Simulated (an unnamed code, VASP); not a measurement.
# SnO in VASP and in the unnamed code

```
Sn O
1.0
     3.88400    0.00001    0.00000
    -0.00001    3.88400    0.00000
     0.00000    0.00000   30.63443
Sn O
2 2
Direct
  0.99985 0.99985 0.46142
  0.49985 0.49985 0.53858
  0.99985 0.49985 0.50000
  0.49985 0.99985 0.50000
```

Alike in both runs: task single point; functional PBE; dispersion D3(BJ); k mesh 6 × 6 × 1; occupations gaussian, width 0.02 eV; no spin polarisation.

|  | VASP | unnamed code |
| --- | --- | --- |
| version | VASP 6.6.1 | unnamed code |
| potentials or method | VASP PAW PBE potentials, release 64 (Sn_d, O) | scalar-relativistic, plane waves, PAW |
| plane-wave cutoff (eV) | 520 | 420 |
| valence electrons in the cell | 40 | 40 |

The unnamed code gave:

| Quantity | Value |
| --- | --- |
| gap on the k mesh at the Fermi level (eV) | 2.95 |
| least direct gap on the mesh (eV) | 2.97 |
| rms of the force components (eV/Å) | 0.141 |

Task: Which values does VASP return?

Result: gap on the k mesh at the Fermi level (eV): 2.92; least direct gap on the mesh (eV): 2.94; rms of the force components (eV/Å): 0.110.

The unnamed code's warnings: structure snapped to symmetry.

Run times:

- unnamed code: 9.7 s of wall time on 1 thread of an AMD EPYC 7R43 (Zen 3), started by `dft run input.yaml --threads 1 --pin off --max-ram 3072MiB --backend cpu --events-out ev --progress --plain --runs-dir out`.

Each run was timed once on a shared host, so it is rough. A run may also have computed things that aren't shown. The unnamed code was a development build.
